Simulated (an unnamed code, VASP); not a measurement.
One calculation of CsLa4, two programs

```xyz
5
Lattice="-3.7543 3.7543 3.7543 3.7543 -3.7543 3.7543 3.7543 3.7543 -3.7543" Properties=species:S:1:pos:R:3 pbc="T T T"
Cs    0.0000    0.0000    0.0000
La    1.8772    1.8772    1.8772
La    1.8772    1.8772   -1.8772
La    1.8772   -1.8772    1.8772
La   -1.8772    1.8772    1.8772
```

Alike in both runs: functional PBE; k mesh 4 × 4 × 4; occupations gaussian, width 0.1 eV; no spin polarisation.

The unnamed code relaxed the structure, and its values are those at the end. VASP's run is a single point on that final structure, the one shown.

|  | VASP | unnamed code |
| --- | --- | --- |
| version | VASP 6.6.1 | unnamed code |
| potentials or method | VASP PAW PBE potentials, release 64 (Cs_sv, La) | scalar-relativistic, plane waves, PAW |
| plane-wave cutoff (eV) | 520 | 420 |
| valence electrons in the cell | 53 | 53 |

```csv
,VASP,unnamed code,unnamed code less VASP
gap on the k mesh at the Fermi level (eV),none,none,-
pressure (GPa),0.2,0.1,-0.14
```

A gap of «none» marks a metal or a gap that the smearing closes. The functional is the same, so the differences come from potentials, cutoffs and numerics.

Neither program's run includes spin-orbit coupling.

Time and hardware:

- unnamed code: 15 s of wall time on 1 thread of an Arm Neoverse V2, started by `dft run input.yaml --threads 1 --pin off --max-ram 2560MiB --backend cpu --events-out ev --progress --plain --runs-dir out`.

Each time is that of a single run on a host shared with other jobs, which can slow it. The unnamed code's time covers its whole relaxation, of 4 steps. The unnamed code was a development build.
